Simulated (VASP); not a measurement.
Sb, 2 atoms in the cell. The structure is orthorhombic, space group Cmmm (No. 65). The conventional cell has a = 4.133 Å, b = 4.630 Å, c = 2.924 Å, α = 90.00°, β = 90.00°, γ = 90.00°. Within 3.9 Å of Sb (site symmetry mmm) lie 6 Sb at 2.92 to 3.10 Å.  This cell differs from its parent crystal: biaxial strain in the a-b plane: -6.0 %, then relaxed in part.

```yaml
Program: VASP 6.6.1
Task: single point
Functional: PBE
Potentials_or_basis: VASP PAW PBE potentials, release 64 (Sb)
Cutoff: 520 eV
k_mesh: 14 × 10 × 10
Occupations: gaussian, width 0.1 eV
Spin: no spin polarisation
Dipole_correction: no
Further_INCAR_settings: ALGO = Normal; EDIFF = 1e-07; NBANDS = 12
```

Potentials or basis: VASP PAW PBE potentials, release 64 (Sb).

The run is started by

```bash
$ cat potpaw_PBE.64/Sb/POTCAR > POTCAR
$ mpirun -np 1 vasp_std > vasp.out
```

Hardware: 1 thread of Intel(R) Xeon(R) 6975P-C (Granite Rapids), on a shared host.

**Question.** How long does it take, and how much memory?

**Answer.** Run time: 38 s on 1 thread of Intel(R) Xeon(R) 6975P-C (Granite Rapids), with other jobs on the host, peak memory 0.29 GiB. Counts: scf iterations 11, k points 288.
